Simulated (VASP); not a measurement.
# ZrSi2 (Cmcm) in VASP: further runs

The runs below take ZrSi2 through single point, with PBE+D3(BJ), PBE+D4.

Program: VASP 6.6.1. These are calculated values, not measurements. Logs are shortened: lines on timing, memory, paths and dates and some standing lists are left out, and cuts for length are marked.

### 1 The cell of the first run

The structure is orthorhombic, space group Cmcm (No. 63). The conventional cell has a = 3.642 Å, b = 14.259 Å, c = 3.609 Å, α = 90.00°, β = 90.00°, γ = 90.00°. Zr (site symmetry m2m) has 10 Si at 2.66 to 2.91 Å and 6 Zr at 3.47 to 3.64 Å within 3.7 Å. Within 3.4 Å of Si (site symmetry m2m) lie 6 Si at 2.39 to 3.32 Å and 6 Zr at 2.66 to 2.91 Å. Within 3.4 Å of Si (site symmetry m2m) lie 8 Si at 2.56 to 3.32 Å and 4 Zr at 2.76 to 2.77 Å.

### 2 Single point, PBE+D3(BJ) (15.62 Å³/atom)

Contents of INCAR:

```
SYSTEM = ZrSi2
ALGO = Normal ; EDIFF = 1E-6
ENCUT = 520 ; GGA = PE
ISIF = 2 ; ISMEAR = 0
IVDW = 12 ; LASPH = .True.
LCHARG = .False. ; LREAL = .False.
LWAVE = .False. ; NBANDS = 29
NELM = 60 ; PREC = Accurate
SIGMA = 0.05
```

Contents of KPOINTS:

```
k-points
0
Gamma
  6 6 6
  0 0 0
```

Contents of POSCAR:

```
ZrSi2
1.0
    1.8210063226     -7.1293078183      0.0000000000
    1.8210063226      7.1293078183      0.0000000000
    0.0000000000      0.0000000000      3.6088426559
Zr Si
2 4
Direct
    0.6039728073      0.3960271927      0.2500000000
    0.3960271927      0.6039728073      0.7500000000
    0.9448491863      0.0551508137      0.2500000000
    0.0551508137      0.9448491863      0.7500000000
    0.2499528513      0.7500471487      0.2500000000
    0.7500471487      0.2499528513      0.7500000000
```

Potentials or basis: VASP PAW PBE potentials, release 64 (Zr_sv, Si).

On the command line:

```sh
cat potpaw_PBE.64/Zr_sv/POTCAR potpaw_PBE.64/Si/POTCAR > POTCAR
mpirun -np 1 vasp_std > vasp.out
```

OUTCAR:

```text
SYSTEM = ZrSi2
   EDIFF = 1E-6
   ENCUT = 520
   GGA = PE
   ISIF = 2
   ISMEAR = 0
   IVDW = 12
   LASPH = .True.
   LREAL = .False.
   NELM = 60
   PREC = Accurate
 IVDW          = 12

 ion  position               nearest neighbor table
   1  0.604  0.396  0.250-   4 2.66   4 2.66   4 2.66   4 2.66   6 2.76   6 2.76   5 2.77   5 2.77
                             3 2.91   3 2.91   2 3.47   2 3.47
   2  0.396  0.604  0.750-   3 2.66   3 2.66   3 2.66   3 2.66   5 2.76   5 2.76   6 2.77   6 2.77
                             4 2.91   4 2.91   1 3.47   1 3.47
   3  0.945  0.055  0.250-   4 2.39   4 2.39   2 2.66   2 2.66   2 2.66   2 2.66   1 2.91   1 2.91

   4  0.055  0.945  0.750-   3 2.39   3 2.39   1 2.66   1 2.66   1 2.66   1 2.66   2 2.91   2 2.91

   5  0.250  0.750  0.250-   6 2.56   6 2.56   6 2.56   6 2.56   2 2.76   2 2.76   1 2.77   1 2.77

   6  0.750  0.250  0.750-   5 2.56   5 2.56   5 2.56   5 2.56   1 2.76   1 2.76   2 2.77   2 2.77

  LATTYP: Found a base centered orthorhombic cell.
 ALAT       =     3.6420126452
 B/A-ratio  =     3.9150373779
 C/A-ratio  =     0.9908924014

  Lattice vectors:

 A1 = (   1.8210063226,  -7.1293078183,   0.0000000000)
 A2 = (   1.8210063226,   7.1293078183,   0.0000000000)
 A3 = (   0.0000000000,   0.0000000000,   3.6088426559)

Analysis of symmetry for initial positions (statically):
=====================================================================
 Subroutine PRICEL returns:
 Original cell was already a primitive cell.

 Routine SETGRP: Setting up the symmetry group for a
 base centered orthorhombic supercell.

 Subroutine GETGRP returns: Found  8 space group operations
 (whereof  4 operations were pure point group operations)
 out of a pool of  8 trial point group operations.

The static configuration has the point symmetry C_2h.
 The point group associated with its full space group is D_2h.

Analysis of symmetry for dynamics (positions and initial velocities):
=====================================================================
 Subroutine PRICEL returns:
 Original cell was already a primitive cell.

 Routine SETGRP: Setting up the symmetry group for a
 base centered orthorhombic supercell.

 Subroutine GETGRP returns: Found  8 space group operations
 (whereof  4 operations were pure point group operations)
 out of a pool of  8 trial point group operations.

The dynamic configuration has the point symmetry C_2h.
 The point group associated with its full space group is D_2h.

 Subroutine INISYM returns: Found  8 space group operations
 (whereof  4 operations are pure point group operations),
 and found     1 'primitive' translations

----------------------------------------------------------------------------------------

                                     Primitive cell

  volume of cell :      93.7037

  direct lattice vectors                    reciprocal lattice vectors
     1.821006323 -7.129307818  0.000000000     0.274573456 -0.070133036  0.000000000
     1.821006323  7.129307818  0.000000000     0.274573456  0.070133036  0.000000000
     0.000000000  0.000000000  3.608842656     0.000000000  0.000000000  0.277097146

  length of vectors
     7.358199100  7.358199100  3.608842656     0.283388824  0.283388824  0.277097146

  position of ions in fractional coordinates (direct lattice)
     0.603972807  0.396027193  0.250000000
     0.396027193  0.603972807  0.750000000
     0.944849186  0.055150814  0.250000000
     0.055150814  0.944849186  0.750000000
     0.249952851  0.750047149  0.250000000
     0.750047149  0.249952851  0.750000000

  ion indices of the primitive-cell ions
   primitive index   ion index
                 1           1
                 2           2
                 3           3
                 4           4
                 5           5
                 6           6

----------------------------------------------------------------------------------------

 KPOINTS: k-points

Automatic generation of k-mesh.
 Grid dimensions read from file:
 generate k-points for:    6    6    6

 Generating k-lattice:

  Cartesian coordinates                     Fractional coordinates (reciprocal lattice)
     0.045762243 -0.011688839  0.000000000     0.166666667  0.000000000  0.000000000
     0.045762243  0.011688839  0.000000000     0.000000000  0.166666667  0.000000000
     0.000000000  0.000000000  0.046182858     0.000000000  0.000000000  0.166666667

  Length of vectors
     0.047231471  0.047231471  0.046182858

  Shift w.r.t. Gamma in fractional coordinates (k-lattice)
     0.000000000  0.000000000  0.000000000

 Subroutine IBZKPT returns following result:
 ===========================================

 Found     52 irreducible k-points:

 Following reciprocal coordinates:
            Coordinates               Weight
  0.000000  0.000000  0.000000      1.000000
  0.166667  0.000000  0.000000      4.000000
  0.333333  0.000000  0.000000      4.000000
  0.500000  0.000000  0.000000      2.000000
  0.166667  0.166667  0.000000      2.000000
  0.333333  0.166667  0.000000      4.000000
[... 16 lines left out ...]
  0.333333  0.333333  0.166667      4.000000
  0.500000  0.333333  0.166667      8.000000
 [... further k-points ...]
   k-points           NKPTS =     52   k-points in BZ     NKDIM =     52   number of bands    NBANDS=     29
   number of dos      NEDOS =    301   number of ions     NIONS =      6
   total plane-waves  NPLWV =  87808
   dimension x,y,z NGX =    56 NGY =   56 NGZ =   28
   dimension x,y,z NGXF=   112 NGYF=  112 NGZF=   56
   ions per type =               2   4
   NGX,Y,Z   is equivalent  to a cutoff of  12.65, 12.65, 12.90 a.u.
   NGXF,Y,Z  is equivalent  to a cutoff of  25.30, 25.30, 25.80 a.u.
 SYSTEM =  ZrSi2
   PREC   = accura    normal or accurate (medium, high low for compatibility)
   ISTART =      0    job   : 0-new  1-cont  2-samecut
   ICHARG =      2    charge: 1-file 2-atom 10-const
   ISPIN  =      1    spin polarized calculation?
   LNONCOLLINEAR =      F non collinear calculations
   LSORBIT =      F    spin-orbit coupling
   LASPH  =      T    aspherical Exc in radial PAW
   ENCUT  =  520.0 eV  38.22 Ry    6.18 a.u.  13.68 13.68  6.71*2*pi/ulx,y,z
   NELM   =     60;   NELMIN=  2; NELMDL= -5     # of ELM steps
   EDIFF  = 0.1E-05   stopping-criterion for ELM
   LREAL  =      F    real-space projection
   EDIFFG = 0.1E-04   stopping-criterion for IOM
   NSW    =      0    number of steps for IOM
   IBRION =     -1    ionic relax: 0-MD 1-quasi-New 2-CG
   NFREE  =      0    steps in history (QN), initial steepest desc. (CG)
   ISIF   =      2    stress and relaxation
   ISYM   =      2    0-nonsym 1-usesym 2-fastsym
   POTIM  = 0.5000    time-step for ionic-motion
   TEBEG  =    0.0;   TEEND  =   0.0 temperature during run
   PSTRESS=    0.0 pullay stress
   NELECT =      40.0000    total number of electrons
   NUPDOWN=      -1.0000    fix difference up-down
   EMIN   =  10.00;   EMAX   =-10.00  energy-range for DOS
   EFERMI =   0.00;   METHOD = LEGACY
   ISMEAR =     0;   SIGMA  =   0.05  broadening in eV -4-tet -1-fermi 0-gaus
   EFERMI_NEDOS =   21; number of points for ismear=-14 and -15
   IALGO  =     38    algorithm
   IMIX   =      4    mixing-type and parameters
     AMIX     =   0.40;   BMIX     =  1.00
     AMIX_MAG =   1.60;   BMIX_MAG =  1.00
  volume/ion in A,a.u.               =      15.62       105.39
  Fermi-wavevector in a.u.,A,eV,Ry     =   1.232658  2.329386 20.673312  1.519446
  Thomas-Fermi vector in A             =   2.367419
   LORBIT       =      0    0 simple, 1 ext, 2 COOP (PROOUT), +10 PAW based schemes
   GGA     = PE    functional components
   LHFCALC =     F    Hartree Fock is set to
   AEXX    =    0.0000 exact exchange contribution
   IVDW    =    12    specifies the selected vdW correction
   LEPSILON=     F    determine dielectric tensor
   LRPA    =     F    only Hartree local field effects (RPA)
 non-spin polarized calculation
 Gauss-broadening in eV      SIGMA  =   0.05
  energy-cutoff  :      520.00
  volume of cell :       93.70
 maximum number of plane-waves:      2548
   NGX = 27   NGY = 27   NGZ = 13

 number of electron      40.0000000 magnetization

 Free energy of the ion-electron system (eV)
  ---------------------------------------------------
  ext. energy  EPLUGINS =         0.00000000
  ---------------------------------------------------
  free energy    TOTEN  =       -42.48703193 eV

  energy without entropy =      -42.48425517  energy(sigma->0) =      -42.48564355

 E-fermi :  10.9964     XC(G=0): -11.5794

 val. band max:       10.9813443517   @ k =   0.3333   0.3333   0.1667
 cond. band min:      10.9991143049   @ k =  -0.1667   0.1667   0.0000
 fundamental gap:      0.0177699532
 Fermi energy:        10.9964453333

 k-point     1 :       0.0000    0.0000    0.0000
  band No.  band energies     occupation
      1     -37.6308      2.00000
      2     -37.6097      2.00000
      3     -15.9583      2.00000
      4     -15.7746      2.00000
      5     -15.7398      2.00000
      6     -15.7183      2.00000
[... 21 lines left out ...]
     28      13.8190      0.00000
     29      15.0668      0.00000

 k-point     2 :       0.1667    0.0000    0.0000
  band No.  band energies     occupation
      1     -37.6276      2.00000
      2     -37.6068      2.00000
      3     -15.9457      2.00000
      4     -15.8360      2.00000
      5     -15.7937      2.00000
      6     -15.7133      2.00000
[... 21 lines left out ...]
     28      14.3327      0.00000
     29      15.1361      0.00000

 k-point     3 :       0.3333    0.0000    0.0000
  band No.  band energies     occupation
      1     -37.6213      2.00000
      2     -37.6010      2.00000
      3     -15.9585      2.00000
      4     -15.9184      2.00000
      5     -15.8987      2.00000
      6     -15.7069      2.00000
[... 638 lines left out ...]
      5     -15.8939      2.00000
      6     -15.7781      2.00000
[... 21 lines left out ...]
     28      15.1839      0.00000
     29      15.2665      0.00000

 k-point    24 :       0.5000    0.3333    0.1667
  band No.  band energies     occupation
      1     -37.6227      2.00000
      2     -37.6053      2.00000
      3     -15.9172      2.00000
      4     -15.8263      2.00000
      5     -15.7963      2.00000
      6     -15.7861      2.00000
[... 21 lines left out ...]
     28      15.0486      0.00000
     29      15.1199      0.00000

 [... further k-points ...]

------------------------ aborting loop because EDIFF is reached ----------------------------------------

 Edisp (eV)   -3.11025

 E8    (eV) :    -1.4130

  FORCE on cell =-STRESS in cart. coord.  units (eV):
  Direction    XX          YY          ZZ          XY          YZ          ZX
  --------------------------------------------------------------------------------------
  -------------------------------------------------------------------------------------
  Total       2.95500     2.93057     2.92222     0.00000    -0.00000     0.00000
  in kB      50.52561    50.10783    49.96510     0.00000    -0.00000     0.00000
  external pressure =       50.20 kB  Pullay stress =        0.00 kB

 VOLUME and BASIS-vectors are now :
 -----------------------------------------------------------------------------
  energy-cutoff  :      520.00
  volume of cell :       93.70
      direct lattice vectors                 reciprocal lattice vectors
     1.821006323 -7.129307818  0.000000000     0.274573456 -0.070133036  0.000000000
     1.821006323  7.129307818  0.000000000     0.274573456  0.070133036  0.000000000
     0.000000000  0.000000000  3.608842656     0.000000000  0.000000000  0.277097146

 POSITION                                       TOTAL-FORCE (eV/Angst)
 -----------------------------------------------------------------------------------
      1.82101     -1.48251      0.90221         0.000000     -0.002754     -0.000000
      1.82101      1.48251      2.70663         0.000000      0.002754      0.000000
      1.82101     -6.34293      0.90221         0.000000     -0.011447     -0.000000
      1.82101      6.34293      2.70663         0.000000      0.011447     -0.000000
      1.82101      3.56533      0.90221         0.000000      0.000635     -0.000000
      1.82101     -3.56533      2.70663         0.000000     -0.000635     -0.000000
 -----------------------------------------------------------------------------------
    total drift:                                0.000000     -0.000000      0.000000

  FREE ENERGIE OF THE ION-ELECTRON SYSTEM (eV)
  ---------------------------------------------------
  free  energy   TOTEN  =       -45.5972801894 eV

  energy  without entropy=      -45.5945034333  energy(sigma->0) =      -45.59589181
```

It took 2 min on 1 thread of AMD EPYC 9R45 (Zen 5), shared host; peak memory 0.31 GiB.

Results:

| Quantity | Value |
| --- | --- |
| Free energy | -45.5973 eV |
| Pressure | 5.0 GPa |
| Largest force | 0.011 eV/Å |
| Band gap on the k mesh | zero (bands 20 and 21 overlap by 1.05 eV) |
| Dispersion energy per atom | -0.518 eV |

Forces in eV/Å, atoms in the order of the input:
```
Zr   0.000 -0.003  0.000
Zr   0.000  0.003  0.000
Si   0.000 -0.011  0.000
Si   0.000  0.011  0.000
Si   0.000  0.001  0.000
Si   0.000 -0.001  0.000
```

Caveat: three body term missing; the cell stands under pressure.

[end of part 1 of 2]

The gap in the log of VASP goes by the Fermi energy; the results here count the filled bands.